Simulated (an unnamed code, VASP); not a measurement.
MoS2 in VASP and in the unnamed code

The input INCAR:

```
PREC = Accurate
ENCUT = 520
EDIFF = 1E-8
ISMEAR = -1
SIGMA = 0.05
LREAL = False
LASPH = True
NELM = 60
ALGO = Normal
ISIF = 2
LWAVE = False
LCHARG = False
GGA = PE
LEFG = True
NBANDS = 20
```

The input KPOINTS:

```
Automatic mesh
0
Gamma
  13 13 13
```

POSCAR

```
MoS2
1.0
    1.6125180425      0.9309877259      6.2434257839
   -1.6125180425      0.9309877259      6.2434257839
    0.0000000000     -1.8619754517      6.2434257839
Mo S
1 2
Direct
    0.0000000000      0.0000000000      0.0000000000
    0.7484000000      0.7484000000      0.7484000000
    0.5849000000      0.5849000000      0.5849000000
```

Input for the unnamed code:

```yaml
crystal:
  lattice:
    - [1.6125180425, 0.9309877259, 6.2434257839]
    - [-1.6125180425, 0.9309877259, 6.2434257839]
    - [0.0, -1.8619754517, 6.2434257839]
  atoms:
    - { symbol: Mo, position: [0.0, 0.0, 0.0] }
    - { symbol: S, position: [0.7484, 0.7484, 0.7484] }
    - { symbol: S, position: [0.5849, 0.5849, 0.5849] }
kpoints:
  mp_grid: { grid: [13, 13, 13] }
scf:
  occupations: { method: fermi_dirac, width: 0.05 }
hamiltonian:
  xc: pbe
  pseudopotentials: { kind: all_electron, datasets: crystal }
output:
  forces: true
  stress: true
  eigenvalues: true
  efg: { contact_densities: true }
```

Change from the starting cell: volume scaled by 1.06, crystal datasets.

Alike in both runs: task electric field gradients; functional PBE; k mesh 13 × 13 × 13; occupations fermi-dirac, width 0.05 eV; no spin polarisation.

|  | VASP | unnamed code |
| --- | --- | --- |
| version | VASP 6.6.1 | unnamed code |
| potentials or method | VASP PAW PBE potentials, release 64 (Mo_sv, S), cutoff 520 eV | all-electron PAW with datasets made for the crystal, scalar-relativistic |

The unnamed code gave:

```
pressure (GPa)                                                : 0.1
traceless stress, the component that is largest in VASP (GPa) : 3.84
rms of the force components (eV/Å)                            : 0.129
size of Vzz on the site where it differs most (V/Å²)          : 84.8
```

**Question.** Which values does VASP return?

**Answer.** Pressure (GPa): 0.0; traceless stress, the component that is largest in VASP (GPa): 3.81; rms of the force components (eV/Å): 0.123; size of Vzz on the site where it differs most (V/Å²): 86.8.

Atom by atom the forces differ by 0.007 eV/Å (rms over components). The unnamed code ran all-electron here, and VASP with PAW potentials.

Time and hardware:

|  | VASP | unnamed code |
| --- | --- | --- |
| wall time | not given | 65 s |
| run on | 1 core | 1 thread |
| processor | Intel Xeon Platinum 8559C (Emerald Rapids) | Intel Xeon Platinum 8488C (Sapphire Rapids) |
| launch command | `mpirun -np 1 vasp_std > vasp.out` | `dft run input.yaml --threads 1 --pin off --max-ram 4096MiB --backend cpu --events-out ev --progress --plain --runs-dir out` |

Each run was timed once on a host shared with other jobs, which can slow it. A time includes anything else that the run computed. The unnamed code was a development build. These times show the scale of the cost.
